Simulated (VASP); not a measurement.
# TiAl3 in VASP: a series of runs, part 2 of 2

VASP 6.6.1. Earlier steps stand in the parts before.

**4. Single point, r2SCAN**

This run uses another cell than the first one.

File POSCAR:

```
TiAl3
1.0
    3.8240007095      0.0000000000      0.0000000000
    0.0000000000      3.8240007095      0.0000000000
    0.0000000000      0.0000000000     20.7047876048
Al Ti
9 3
Direct
    0.5000000000      0.0000000000      0.2414900406
    0.0000000000      0.5000000000      0.2414900406
    0.0000000000      0.0000000000      0.3448940244
    0.0000000000      0.5000000000      0.4482980081
    0.5000000000      0.0000000000      0.4482980081
    0.5000000000      0.5000000000      0.5517019919
    0.5000000000      0.0000000000      0.6551059756
    0.0000000000      0.5000000000      0.6551059756
    0.0000000000      0.0000000000      0.7585099594
    0.5000000000      0.5000000000      0.3448940244
    0.0000000000      0.0000000000      0.5517019919
    0.5000000000      0.5000000000      0.7585099594
```

File INCAR.step1:

```
PREC = Accurate ; ENCUT = 520
ISMEAR = 0 ; SIGMA = 0.1
LREAL = False ; LASPH = True
NELM = 60 ; LDIPOL = True
IDIPOL = 3 ; DIPOL = 0.5 0.5 0.500
NBANDS = 44 ; GGA = PE
ALGO = Normal ; EDIFF = 1E-4
LWAVE = True ; LCHARG = False
```

File INCAR.step2:

```
PREC = Accurate ; ENCUT = 520
EDIFF = 1E-6 ; ISMEAR = 0
SIGMA = 0.1 ; LREAL = False
LASPH = True ; NELM = 60
ALGO = Normal ; ISIF = 2
LWAVE = False ; LCHARG = False
LDIPOL = True ; IDIPOL = 3
DIPOL = 0.5 0.5 0.500 ; METAGGA = R2SCAN
LMIXTAU = True ; NBANDS = 44
ISTART = 1
```

File KPOINTS:

```
Automatic mesh
0
Gamma
  9 9 1
```

Potentials or basis: VASP PAW PBE potentials, release 64 (Al, Ti_sv).

On the command line:

```bash
> cat potpaw_PBE.64/Al/POTCAR potpaw_PBE.64/Ti_sv/POTCAR > POTCAR
> cp INCAR.step1 INCAR
> mpirun -np 1 vasp_std > vasp.out
> cp INCAR.step2 INCAR
> mpirun -np 1 vasp_std > vasp.out
```

OUTCAR:

```text
PREC = Accurate
   ENCUT = 520
   EDIFF = 1E-6
   ISMEAR = 0
   LREAL = False
   LASPH = True
   NELM = 60
   ISIF = 2
   METAGGA = R2SCAN
   ISTART = 1

 ion  position               nearest neighbor table
   1  0.500  0.000  0.241-   2 2.70   2 2.70   2 2.70   2 2.70  10 2.87  10 2.87   3 2.87   3 2.87

   2  0.000  0.500  0.241-   1 2.70   1 2.70   1 2.70   1 2.70   3 2.87  10 2.87  10 2.87   3 2.87

   3  0.000  0.000  0.345-  10 2.70  10 2.70  10 2.70  10 2.70   5 2.87   5 2.87   4 2.87   4 2.87
                             1 2.87   2 2.87   2 2.87   1 2.87
   4  0.000  0.500  0.448-   5 2.70   5 2.70   5 2.70   5 2.70   3 2.87  10 2.87  10 2.87   3 2.87
                             6 2.87   6 2.87  11 2.87  11 2.87
   5  0.500  0.000  0.448-   4 2.70   4 2.70   4 2.70   4 2.70  10 2.87   3 2.87  10 2.87   3 2.87
                             6 2.87   6 2.87  11 2.87  11 2.87
   6  0.500  0.500  0.552-  11 2.70  11 2.70  11 2.70  11 2.70   8 2.87   8 2.87   7 2.87   7 2.87
                             4 2.87   5 2.87   5 2.87   4 2.87
   7  0.500  0.000  0.655-   8 2.70   8 2.70   8 2.70   8 2.70   6 2.87  11 2.87  11 2.87   6 2.87
                             9 2.87   9 2.87  12 2.87  12 2.87
   8  0.000  0.500  0.655-   7 2.70   7 2.70   7 2.70   7 2.70  11 2.87   6 2.87  11 2.87   6 2.87
                             9 2.87   9 2.87  12 2.87  12 2.87
   9  0.000  0.000  0.759-  12 2.70  12 2.70  12 2.70  12 2.70   8 2.87   7 2.87   7 2.87   8 2.87

  10  0.500  0.500  0.345-   3 2.70   3 2.70   3 2.70   3 2.70   5 2.87   5 2.87   4 2.87   4 2.87
                             2 2.87   1 2.87   2 2.87   1 2.87
  11  0.000  0.000  0.552-   6 2.70   6 2.70   6 2.70   6 2.70   8 2.87   8 2.87   7 2.87   7 2.87
                             5 2.87   4 2.87   5 2.87   4 2.87
  12  0.500  0.500  0.759-   9 2.70   9 2.70   9 2.70   9 2.70   8 2.87   8 2.87   7 2.87   7 2.87

  LATTYP: Found a simple tetragonal cell.
 ALAT       =     3.8240007095
 C/A-ratio  =     5.4144309004

  Lattice vectors:

 A1 = (   3.8240007095,   0.0000000000,   0.0000000000)
 A2 = (   0.0000000000,   3.8240007095,   0.0000000000)
 A3 = (   0.0000000000,   0.0000000000,  20.7047876048)

Analysis of symmetry for initial positions (statically):
[... 181 lines left out ...]
  ext. energy  EPLUGINS =         0.00000000
  ---------------------------------------------------
  free energy    TOTEN  =      -101.08594240 eV

  energy without entropy =     -101.04243858  energy(sigma->0) =     -101.06419049

 E-fermi :   3.7957     XC(G=0):  -8.0402

 val. band max:        3.7920084855   @ k =   0.4444   0.4444   0.0000
 cond. band min:       3.7977476077   @ k =   0.1111   0.0000   0.0000
 fundamental gap:      0.0057391222
 Fermi energy:         3.7956971072

 k-point     1 :       0.0000    0.0000    0.0000
  band No.  band energies     occupation
      1     -55.4455      2.00000
      2     -55.2386      2.00000
      3     -55.1151      2.00000
      4     -30.8264      2.00000
      5     -30.5998      2.00000
      6     -30.5998      2.00000
[... 679 lines left out ...]
     42       5.9073      0.00000
     43       5.9667      0.00000
 [bands above 43 left out]

------------------------ aborting loop because EDIFF is reached ----------------------------------------

 vacuum level on the upper side and lower side of the slab       (xc-potential included)        -0.623        -0.311

  FORCE on cell =-STRESS in cart. coord.  units (eV):
  Direction    XX          YY          ZZ          XY          YZ          ZX
  --------------------------------------------------------------------------------------
  -------------------------------------------------------------------------------------
  Total       -1.4956229     -1.4956229     -2.6260266      0.0000000      0.0000000     -0.0000000
  in kB       -7.9145454     -7.9145454    -13.8964218      0.0000000      0.0000000     -0.0000000
  external PRESSURE =      -9.9085042 kB  Pullay stress =       0.0000000 kB

 VOLUME and BASIS-vectors are now :
 -----------------------------------------------------------------------------
  energy-cutoff  :      520.00
  volume of cell :      302.77
      direct lattice vectors                 reciprocal lattice vectors
     3.824000709  0.000000000  0.000000000     0.261506228  0.000000000  0.000000000
     0.000000000  3.824000709  0.000000000     0.000000000  0.261506228  0.000000000
     0.000000000  0.000000000 20.704787605     0.000000000  0.000000000  0.048298008

 POSITION                                       TOTAL-FORCE (eV/Angst)
 -----------------------------------------------------------------------------------
      1.91200      0.00000      5.00000        -0.000000     -0.000000      0.398817
      0.00000      1.91200      5.00000        -0.000000     -0.000000      0.398817
      0.00000      0.00000      7.14096        -0.000000     -0.000000      0.089613
      0.00000      1.91200      9.28192         0.000000     -0.000000     -0.066598
      1.91200      0.00000      9.28192        -0.000000     -0.000000     -0.066598
      1.91200      1.91200     11.42287        -0.000000     -0.000000      0.073013
      1.91200      0.00000     13.56383        -0.000000     -0.000000      0.137179
      0.00000      1.91200     13.56383        -0.000000     -0.000000      0.137179
      0.00000      0.00000     15.70479        -0.000000     -0.000000      0.012702
      1.91200      1.91200      7.14096        -0.000000      0.000000     -0.681422
      0.00000      0.00000     11.42287         0.000000     -0.000000     -0.213809
      1.91200      1.91200     15.70479        -0.000000     -0.000000     -0.218891
 -----------------------------------------------------------------------------------
    total drift:                                0.000000      0.000000      0.000813

  FREE ENERGIE OF THE ION-ELECTRON SYSTEM (eV)
  ---------------------------------------------------
  free  energy   TOTEN  =      -101.0859424010 eV

  energy  without entropy=     -101.0424385768  energy(sigma->0) =     -101.06419049

 vacuum level on the upper side and lower side of the slab         7.639         7.826
```

Run time: 11 min. Hardware: 1 thread of Intel Xeon 6975P-C (Granite Rapids), shared host; peak memory 0.45 GiB.

What came out:

| Property | Result |
| --- | --- |
| Free energy | -101.0859 eV |
| Largest force | 0.681 eV/Å |
| Band gap on the k mesh | zero (an odd number of electrons rules out a gap without spin polarisation) |

Forces on the atoms (eV/Å):
```
Al   0.000  0.000  0.399
Al   0.000  0.000  0.399
Al   0.000  0.000  0.090
Al   0.000  0.000 -0.067
Al   0.000  0.000 -0.067
Al   0.000  0.000  0.073
Al   0.000  0.000  0.137
Al   0.000  0.000  0.137
Al   0.000  0.000  0.013
Ti   0.000  0.000 -0.681
Ti   0.000  0.000 -0.214
Ti   0.000  0.000 -0.219
```

Caveat: the PAW data sets were made with another functional, which shifts forces and pressure a little.
